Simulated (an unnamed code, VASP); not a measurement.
One calculation of PbO, two programs

The input INCAR:

```
ALGO = Normal
EDIFF = 1E-6
ENCUT = 1340
GGA = CA
GGA_COMPAT = F
ISIF = 2
ISMEAR = 0
LASPH = T
LCHARG = F
LREAL = F
LWAVE = F
NBANDS = 28
NELM = 120
PREC = Accurate
SIGMA = 0.01
```

Contents of KPOINTS:

```
k-points
0
Gamma
  6 6 6
```

POSCAR

```
PbO
1.0
    3.9804038992      0.0000000000      0.0000000000
    0.0000000000      3.9804038992      0.0000000000
    0.0000000000      0.0000000000      5.0009130541
Pb O
2 2
Direct
    0.0000000000      0.5000000000      0.2366325577
    0.5000000000      0.0000000000      0.7633674423
    0.0000000000      0.0000000000      0.0000000000
    0.5000000000      0.5000000000      0.0000000000
```

Input for the unnamed code:

```yaml
crystal:
  lattice:
    - [3.9804038992, 0.0, 0.0]
    - [0.0, 3.9804038992, 0.0]
    - [0.0, 0.0, 5.0009130541]
  atoms:
    - { symbol: Pb, position: [0.0, 0.5, 0.2366325577] }
    - { symbol: Pb, position: [0.5, 0.0, 0.7633674423] }
    - { symbol: O, position: [0.0, 0.0, 0.0] }
    - { symbol: O, position: [0.5, 0.5, 0.0] }
kpoints:
  mp_grid: { grid: [6, 6, 6] }
  band_path:
    path:
      - [0.0, 0.0, 0.0]
      - [0.0, 0.5, 0.0]
      - [0.5, 0.5, 0.0]
      - [0.0, 0.0, 0.5]
      - [0.0, 0.5, 0.5]
      - [0.5, 0.5, 0.5]
      - [-0.078125, -0.072917, 0.0]
    npoints: 1
hamiltonian:
  xc: lda
scf:
  occupations: { method: fixed }
  n_extra_bands: 5
output:
  forces: true
  stress: true
  eigenvalues: true
```

Alike in both runs: task single point; functional LDA; k mesh 6 × 6 × 6; no spin polarisation.

|  | VASP | unnamed code |
| --- | --- | --- |
| version | VASP 6.6.1 | unnamed code |
| potentials or method | VASP PAW LDA potentials, release 64 (Pb_d, O_h) | plane waves, PAW |
| plane-wave cutoff (eV) | 1340 | 420 |
| occupations | gaussian, width 0.01 eV | fixed |
| valence electrons in the cell | 40 | 40 |

The unnamed code gave:

* gap on the k mesh at the Fermi level (eV): 1.20
* pressure (GPa): -2.2
* traceless stress, the component that is largest in VASP (GPa): 0.36
* rms of the force components (eV/Å): 0.104

Task: Which values does VASP return?

Result: gap on the k mesh at the Fermi level (eV): 1.18; pressure (GPa): -2.0; traceless stress, the component that is largest in VASP (GPa): 0.37; rms of the force components (eV/Å): 0.078.

LDA's correlation is that of Perdew and Zunger in VASP and of Perdew and Wang (1992) in the unnamed code. Atom by atom the forces differ by 0.026 eV/Å (rms over components).

Spin-orbit coupling is off throughout.

How long it took:

|  | unnamed code | VASP |
| --- | --- | --- |
| wall time | 1.6 s | not given |
| run on | 4 threads | 1 core |
| processor | Arm Neoverse V1 | AMD EPYC 9R45 (Zen 5) |
| launch command | `dft run input.yaml --threads 4 --pin off --max-ram 7372MiB --backend cpu --events-out ev --progress --plain --runs-dir out` | `mpirun -np 1 vasp_std > vasp.out` |

Each run was timed once on a host shared with other jobs, which can slow it. A time includes anything else that the run computed. The unnamed code was a development build. These times show the scale of the cost.
